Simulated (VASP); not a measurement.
A run of VASP 6.6.1 is set up as follows.

File INCAR:

```
SYSTEM = RbCl
  ALGO = Normal
  EDIFF = 1E-7
  EDIFFG = -0.005
  ENCUT = 500
  GGA = CA
  GGA_COMPAT = .False.
  IBRION = 2
  ISIF = 3
  ISMEAR = 0
  LASPH = .True.
  LCHARG = .False.
  LREAL = .False.
  LWAVE = .False.
  NELM = 120
  NELMIN = 4
  NSW = 100
  PREC = Accurate
  SIGMA = 0.02
```

File KPOINTS:

```
k-points
0
Gamma
  6 6 6
  0 0 0
```

The input POSCAR:

```
RbCl
1.0
    0.0000000000      3.2740000000      3.2740000000
    3.2740000000      0.0000000000      3.2740000000
    3.2740000000      3.2740000000      0.0000000000
Rb Cl
1 1
Direct
    0.0000000000      0.0000000000      0.0000000000
    0.5000000000      0.5000000000      0.5000000000
```

Potentials or basis: VASP PAW LDA potentials, release 64 (Rb_sv, Cl).

Run with:

```bash
$ cat potpaw_LDA.64/Rb_sv/POTCAR potpaw_LDA.64/Cl/POTCAR > POTCAR
$ mpirun -np 1 vasp_std > vasp.out
```

(1) Estimate the band gap on the k mesh.

(2) Estimate the relaxed cell.

(3) Estimate the space group after relaxing (to 0.1 Å).

Answers

(1) 4.85 eV.

(2) a = 4.513 Å, b = 4.513 Å, c = 4.513 Å, α = 60.00°, β = 60.00°, γ = 60.00°.

(3) Fm-3m (No. 225).

Time and hardware: the LDA cell relaxation behind this (2 atoms in its input) took 90 s (wall time) on one MPI rank of Intel Xeon 8259CL. The host was shared with other jobs, which can slow a run.
